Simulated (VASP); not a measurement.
# CsHf3 (Pm-3m) in VASP: single point with PBE

Aim: the single point of CsHf3 with PBE.

Program: VASP 6.6.1. These are calculated values, not measurements. Logs are shortened: lines on timing, memory, paths and dates and some standing lists are left out, and cuts for length are marked.

### 1 The cell of the first run

The structure is cubic, space group Pm-3m (No. 221). Conventional cell: a = 4.683 Å, b = 4.683 Å, c = 4.683 Å, α = 90.00°, β = 90.00°, γ = 90.00°. Cs (site symmetry m-3m) has 12 Hf at 3.31 Å within 4.4 Å. Hf (site symmetry 4/mmm) has 4 Cs at 3.31 Å and 8 Hf at 3.31 Å within 4.4 Å.

The cell was generated, and may not be a known phase.

### 2 Single point, PBE

INCAR

```
SYSTEM = CsHf3
PREC = Accurate ; ENCUT = 500
EDIFF = 1E-6 ; ISMEAR = 0
SIGMA = 0.1 ; LREAL = .False.
LASPH = .True. ; NELM = 120
ALGO = Normal ; ISIF = 2
LWAVE = .False. ; LCHARG = .False.
GGA = PE ; NBANDS = 28
GGA_COMPAT = .False.
```

KPOINTS

```
regular mesh
0
Gamma
  4 4 4
  0 0 0
```

POSCAR

```
CsHf3
1.0
    4.6827160486      0.0000000000      0.0000000000
    0.0000000000      4.6827160486      0.0000000000
    0.0000000000      0.0000000000      4.6827160486
Cs Hf
1 3
Direct
    0.0000000000      0.0000000000      0.0000000000
    0.5000000000      0.5000000000      0.0000000000
    0.0000000000      0.5000000000      0.5000000000
    0.5000000000      0.0000000000      0.5000000000
```

Potentials or basis: VASP PAW PBE potentials, release 64 (Cs_sv, Hf_pv).

On the command line:

```
> cat potpaw_PBE.64/Cs_sv/POTCAR potpaw_PBE.64/Hf_pv/POTCAR > POTCAR
> mpirun -np 1 vasp_std > vasp.out
```

OUTCAR:

```text
SYSTEM = CsHf3
   PREC = Accurate
   ENCUT = 500
   EDIFF = 1E-6
   ISMEAR = 0
   LREAL = .False.
   LASPH = .True.
   NELM = 120
   ISIF = 2
   GGA = PE

 ion  position               nearest neighbor table
   1  0.000  0.000  0.000-   2 3.31   3 3.31   4 3.31   3 3.31   4 3.31   2 3.31   3 3.31   3 3.31
                             2 3.31   4 3.31   4 3.31   2 3.31
   2  0.500  0.500  0.000-   1 3.31   3 3.31   4 3.31   3 3.31   4 3.31   1 3.31   4 3.31   4 3.31
                             1 3.31   3 3.31   3 3.31   1 3.31
   3  0.000  0.500  0.500-   1 3.31   2 3.31   4 3.31   1 3.31   2 3.31   1 3.31   4 3.31   1 3.31
                             2 3.31   4 3.31   2 3.31   4 3.31
   4  0.500  0.000  0.500-   1 3.31   2 3.31   3 3.31   1 3.31   2 3.31   2 3.31   3 3.31   2 3.31
                             1 3.31   3 3.31   1 3.31   3 3.31

  LATTYP: Found a simple cubic cell.
 ALAT       =     4.6827160486

  Lattice vectors:

 A1 = (   4.6827160486,   0.0000000000,   0.0000000000)
 A2 = (   0.0000000000,   4.6827160486,   0.0000000000)
 A3 = (   0.0000000000,   0.0000000000,   4.6827160486)

Analysis of symmetry for initial positions (statically):
=====================================================================
 Subroutine PRICEL returns:
 Original cell was already a primitive cell.

 Routine SETGRP: Setting up the symmetry group for a
 simple cubic supercell.

 Subroutine GETGRP returns: Found 48 space group operations
 (whereof 48 operations were pure point group operations)
 out of a pool of 48 trial point group operations.

The static configuration has the point symmetry O_h .

Analysis of symmetry for dynamics (positions and initial velocities):
=====================================================================
 Subroutine PRICEL returns:
 Original cell was already a primitive cell.

 Routine SETGRP: Setting up the symmetry group for a
 simple cubic supercell.

 Subroutine GETGRP returns: Found 48 space group operations
 (whereof 48 operations were pure point group operations)
 out of a pool of 48 trial point group operations.

The dynamic configuration has the point symmetry O_h .

 Subroutine INISYM returns: Found 48 space group operations
 (whereof 48 operations are pure point group operations),
 and found     1 'primitive' translations

----------------------------------------------------------------------------------------

                                     Primitive cell

  volume of cell :     102.6818

  direct lattice vectors                    reciprocal lattice vectors
     4.682716049  0.000000000  0.000000000     0.213551279  0.000000000  0.000000000
     0.000000000  4.682716049  0.000000000     0.000000000  0.213551279  0.000000000
     0.000000000  0.000000000  4.682716049     0.000000000  0.000000000  0.213551279

  length of vectors
     4.682716049  4.682716049  4.682716049     0.213551279  0.213551279  0.213551279

  position of ions in fractional coordinates (direct lattice)
     0.000000000  0.000000000  0.000000000
     0.500000000  0.500000000  0.000000000
     0.000000000  0.500000000  0.500000000
     0.500000000  0.000000000  0.500000000

  ion indices of the primitive-cell ions
   primitive index   ion index
                 1           1
                 2           2
                 3           3
                 4           4

----------------------------------------------------------------------------------------

 KPOINTS: regular mesh

Automatic generation of k-mesh.
 Grid dimensions read from file:
 generate k-points for:    4    4    4

 Generating k-lattice:

  Cartesian coordinates                     Fractional coordinates (reciprocal lattice)
     0.053387820  0.000000000  0.000000000     0.250000000  0.000000000  0.000000000
     0.000000000  0.053387820  0.000000000     0.000000000  0.250000000  0.000000000
     0.000000000  0.000000000  0.053387820     0.000000000  0.000000000  0.250000000

  Length of vectors
     0.053387820  0.053387820  0.053387820

  Shift w.r.t. Gamma in fractional coordinates (k-lattice)
     0.000000000  0.000000000  0.000000000

 Subroutine IBZKPT returns following result:
 ===========================================

 Found     10 irreducible k-points:

 Following reciprocal coordinates:
            Coordinates               Weight
  0.000000  0.000000  0.000000      1.000000
  0.250000  0.000000  0.000000      6.000000
  0.500000  0.000000  0.000000      3.000000
  0.250000  0.250000  0.000000     12.000000
  0.500000  0.250000  0.000000     12.000000
  0.500000  0.500000  0.000000      3.000000
  0.250000  0.250000  0.250000      8.000000
  0.500000  0.250000  0.250000     12.000000
  0.500000  0.500000  0.250000      6.000000
  0.500000  0.500000  0.500000      1.000000
   k-points           NKPTS =     10   k-points in BZ     NKDIM =     10   number of bands    NBANDS=     28
   number of dos      NEDOS =    301   number of ions     NIONS =      4
   total plane-waves  NPLWV =  46656
   dimension x,y,z NGX =    36 NGY =   36 NGZ =   36
   dimension x,y,z NGXF=    72 NGYF=   72 NGZF=   72
   ions per type =               1   3
   NGX,Y,Z   is equivalent  to a cutoff of  12.78, 12.78, 12.78 a.u.
   NGXF,Y,Z  is equivalent  to a cutoff of  25.56, 25.56, 25.56 a.u.
 SYSTEM =  CsHf3
   PREC   = accura    normal or accurate (medium, high low for compatibility)
   ISTART =      0    job   : 0-new  1-cont  2-samecut
   ICHARG =      2    charge: 1-file 2-atom 10-const
   ISPIN  =      1    spin polarized calculation?
   LNONCOLLINEAR =      F non collinear calculations
   LSORBIT =      F    spin-orbit coupling
   LASPH  =      T    aspherical Exc in radial PAW
   ENCUT  =  500.0 eV  36.75 Ry    6.06 a.u.   8.54  8.54  8.54*2*pi/ulx,y,z
   NELM   =    120;   NELMIN=  2; NELMDL= -5     # of ELM steps
   EDIFF  = 0.1E-05   stopping-criterion for ELM
   LREAL  =      F    real-space projection
   EDIFFG = 0.1E-04   stopping-criterion for IOM
   NSW    =      0    number of steps for IOM
   IBRION =     -1    ionic relax: 0-MD 1-quasi-New 2-CG
   NFREE  =      0    steps in history (QN), initial steepest desc. (CG)
   ISIF   =      2    stress and relaxation
   ISYM   =      2    0-nonsym 1-usesym 2-fastsym
   POTIM  = 0.5000    time-step for ionic-motion
   TEBEG  =    0.0;   TEEND  =   0.0 temperature during run
   PSTRESS=    0.0 pullay stress
   NELECT =      39.0000    total number of electrons
   NUPDOWN=      -1.0000    fix difference up-down
   EMIN   =  10.00;   EMAX   =-10.00  energy-range for DOS
   EFERMI =   0.00;   METHOD = LEGACY
   ISMEAR =     0;   SIGMA  =   0.10  broadening in eV -4-tet -1-fermi 0-gaus
   EFERMI_NEDOS =   21; number of points for ismear=-14 and -15
   IALGO  =     38    algorithm
   IMIX   =      4    mixing-type and parameters
     AMIX     =   0.40;   BMIX     =  1.00
     AMIX_MAG =   1.60;   BMIX_MAG =  1.00
  volume/ion in A,a.u.               =      25.67       173.23
  Fermi-wavevector in a.u.,A,eV,Ry     =   1.185583  2.240427 19.124437  1.405606
  Thomas-Fermi vector in A             =   2.321773
   LORBIT       =      0    0 simple, 1 ext, 2 COOP (PROOUT), +10 PAW based schemes
   GGA     = PE    functional components
   LHFCALC =     F    Hartree Fock is set to
   AEXX    =    0.0000 exact exchange contribution
   IVDW    =     0    specifies the selected vdW correction
   LEPSILON=     F    determine dielectric tensor
   LRPA    =     F    only Hartree local field effects (RPA)
 non-spin polarized calculation
 Gauss-broadening in eV      SIGMA  =   0.10
  energy-cutoff  :      500.00
  volume of cell :      102.68
 maximum number of plane-waves:      2624
 NGX is ok and might be reduce to    36

 number of electron      39.0000002 magnetization

 Free energy of the ion-electron system (eV)
  ---------------------------------------------------
  ext. energy  EPLUGINS =         0.00000000
  ---------------------------------------------------
  free energy    TOTEN  =       -25.53583375 eV

  energy without entropy =      -25.49331730  energy(sigma->0) =      -25.51457553

 E-fermi :   4.6409     XC(G=0): -10.7848

 val. band max:        4.6019417707   @ k =   0.5000   0.2500   0.0000
 cond. band min:       4.6452145526   @ k =   0.5000   0.5000   0.0000
 fundamental gap:      0.0432727819
 Fermi energy:         4.6409052625

 k-point     1 :       0.0000    0.0000    0.0000
  band No.  band energies     occupation
      1     -26.4657      2.00000
      2     -26.4657      2.00000
      3     -26.4657      2.00000
      4     -26.3199      2.00000
      5     -26.3199      2.00000
      6     -26.3199      2.00000
[... 20 lines left out ...]
     27       8.5169      0.00000
     28       8.5169      0.00000

 k-point     2 :       0.2500    0.0000    0.0000
  band No.  band energies     occupation
      1     -26.4403      2.00000
      2     -26.4403      2.00000
      3     -26.4339      2.00000
      4     -26.3294      2.00000
      5     -26.3294      2.00000
      6     -26.3227      2.00000
[... 20 lines left out ...]
     27       7.7113      0.00000
     28       7.9566      0.00000

 k-point     3 :       0.5000    0.0000    0.0000
  band No.  band energies     occupation
      1     -26.4029      2.00000
      2     -26.4029      2.00000
      3     -26.3914      2.00000
      4     -26.3498      2.00000
      5     -26.3498      2.00000
      6     -26.3256      2.00000
[... 20 lines left out ...]
     27       7.4830      0.00000
     28       7.4830      0.00000

 k-point     4 :       0.2500    0.2500    0.0000
  band No.  band energies     occupation
      1     -26.4653      2.00000
      2     -26.4156      2.00000
      3     -26.3889      2.00000
      4     -26.3651      2.00000
      5     -26.3344      2.00000
      6     -26.2760      2.00000
[... 20 lines left out ...]
     27       7.5954      0.00000
     28       7.8517      0.00000

 k-point     5 :       0.5000    0.2500    0.0000
  band No.  band energies     occupation
      1     -26.4656      2.00000
      2     -26.3875      2.00000
      3     -26.3788      2.00000
      4     -26.3564      2.00000
      5     -26.3494      2.00000
      6     -26.2453      2.00000
[... 20 lines left out ...]
     27       7.3019      0.00000
     28       7.4489      0.00000

 k-point     6 :       0.5000    0.5000    0.0000
  band No.  band energies     occupation
      1     -26.5083      2.00000
      2     -26.3557      2.00000
      3     -26.3557      2.00000
      4     -26.3489      2.00000
      5     -26.3489      2.00000
      6     -26.2926      2.00000
[... 20 lines left out ...]
     27       7.0256      0.00000
     28       7.0256      0.00000

 k-point     7 :       0.2500    0.2500    0.2500
  band No.  band energies     occupation
      1     -26.4810      2.00000
      2     -26.4281      2.00000
      3     -26.4281      2.00000
      4     -26.3024      2.00000
      5     -26.3024      2.00000
      6     -26.2621      2.00000
[... 20 lines left out ...]
     27       6.8850      0.00000
     28       7.6516      0.00000

 k-point     8 :       0.5000    0.2500    0.2500
  band No.  band energies     occupation
      1     -26.4705      2.00000
      2     -26.4517      2.00000
      3     -26.4478      2.00000
      4     -26.3131      2.00000
      5     -26.2931      2.00000
      6     -26.2544      2.00000
[... 20 lines left out ...]
     27       6.8416      0.00000
     28       7.0101      0.00000

 k-point     9 :       0.5000    0.5000    0.2500
  band No.  band energies     occupation
      1     -26.5057      2.00000
      2     -26.4587      2.00000
      3     -26.4587      2.00000
      4     -26.3797      2.00000
      5     -26.2469      2.00000
      6     -26.2469      2.00000
[... 20 lines left out ...]
     27       6.6291      0.00000
     28       7.0702      0.00000

 k-point    10 :       0.5000    0.5000    0.5000
  band No.  band energies     occupation
      1     -26.5031      2.00000
      2     -26.5031      2.00000
      3     -26.5031      2.00000
      4     -26.4339      2.00000
      5     -26.2036      2.00000
      6     -26.2036      2.00000
[... 20 lines left out ...]
     27       7.9789      0.00000
     28       7.9789      0.00000

------------------------ aborting loop because EDIFF is reached ----------------------------------------

  FORCE on cell =-STRESS in cart. coord.  units (eV):
  Direction    XX          YY          ZZ          XY          YZ          ZX
  --------------------------------------------------------------------------------------
  -------------------------------------------------------------------------------------
  Total        0.2168351      0.2168351      0.2168351     -0.0000000     -0.0000000     -0.0000000
  in kB        3.3833478      3.3833478      3.3833478     -0.0000000     -0.0000000     -0.0000000
  external PRESSURE =       3.3833478 kB  Pullay stress =       0.0000000 kB

 VOLUME and BASIS-vectors are now :
 -----------------------------------------------------------------------------
  energy-cutoff  :      500.00
  volume of cell :      102.68
      direct lattice vectors                 reciprocal lattice vectors
     4.682716049  0.000000000  0.000000000     0.213551279  0.000000000  0.000000000
     0.000000000  4.682716049  0.000000000     0.000000000  0.213551279  0.000000000
     0.000000000  0.000000000  4.682716049     0.000000000  0.000000000  0.213551279

 POSITION                                       TOTAL-FORCE (eV/Angst)
 -----------------------------------------------------------------------------------
      0.00000      0.00000      0.00000         0.000000      0.000000      0.000000
      2.34136      2.34136      0.00000         0.000000      0.000000      0.000000
      0.00000      2.34136      2.34136         0.000000      0.000000      0.000000
      2.34136      0.00000      2.34136         0.000000      0.000000      0.000000
 -----------------------------------------------------------------------------------
    total drift:                                0.000000      0.000000      0.000000

  FREE ENERGIE OF THE ION-ELECTRON SYSTEM (eV)
  ---------------------------------------------------
  free  energy   TOTEN  =       -25.5358337510 eV

  energy  without entropy=      -25.4933173044  energy(sigma->0) =      -25.51457553
```

Wall time 35 s (1 thread of Intel Xeon 8481C, shared host); peak memory 0.21 GiB.

Results:

| Quantity | Value |
| --- | --- |
| Free energy | -25.5358 eV |
| Pressure | 0.3 GPa |
| Band gap on the k mesh | zero (an odd number of electrons rules out a gap without spin polarisation) |

Caveat: spin-orbit coupling is left out, which moves the levels of the heavy elements.

The gap in the log of VASP goes by the Fermi energy; the results here count the filled bands.